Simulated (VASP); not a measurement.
**BN: single point with PBE+D4**

The system is BN.

```
B N
1.0
     2.53600    0.00000    0.00000
    -1.26800    2.19624    0.00000
     0.00000    0.00000    4.19900
B N
2 2
Direct
  0.66667 0.33333 0.00000
  0.33333 0.66667 0.50000
  0.66667 0.33333 0.37500
  0.33333 0.66667 0.87500
```

```yaml
Program: VASP 6.6.1
Task: single point
Functional: PBE
Dispersion: D4
Potentials_or_basis: VASP PAW PBE potentials, release 64 (B, N)
Cutoff: 600 eV
k_mesh: 12 × 12 × 6
Occupations: gaussian, width 0.05 eV
Spin: no spin polarisation
```

The pressure is 2.3 GPa, the largest force is 0.055 eV/Å and the band gap on the k mesh is 5.20 eV (least direct gap 8.35 eV). The dispersion energy per atom is -0.240 eV.

Forces in eV/Å, atoms in the order of the input:
```
B    0.000  0.000  0.055
B    0.000  0.000  0.055
N    0.000  0.000 -0.055
N    0.000  0.000 -0.055
```

Stress tensor (GPa, compression positive):
```
2.68 0.00 0.00
0.00 2.68 0.00
0.00 0.00 1.46
```

Levels at points of the mesh, in eV from the valence-band top:
| k point | band 5 | band 6 | band 7 | band 8 | band 9 | band 10 | band 11 | band 12 |
| --- | --- | --- | --- | --- | --- | --- | --- | --- |
| (0.00, 0.00, 0.00) | -2.13 | -0.25 | 0.00 | 0.00 | 8.44 | 8.44 | 8.62 | 9.69 |
| (0.50, 0.00, 0.00) | -6.95 | -5.03 | -4.44 | -2.14 | 6.77 | 8.01 | 10.71 | 11.61 |
| (0.00, 0.00, 0.50) | -1.18 | -1.18 | -1.18 | -1.18 | 9.61 | 9.61 | 10.00 | 10.00 |
| (0.50, 0.00, 0.50) | -3.81 | -3.81 | -3.59 | -3.59 | 6.64 | 6.64 | 10.11 | 10.11 |

Run time: 40 s on 1 thread of Intel Xeon 8481C, with other jobs on the host, peak memory 0.15 GiB.

A k mesh can miss the band edges. As with any semilocal functional, this PBE gap is likely too small.
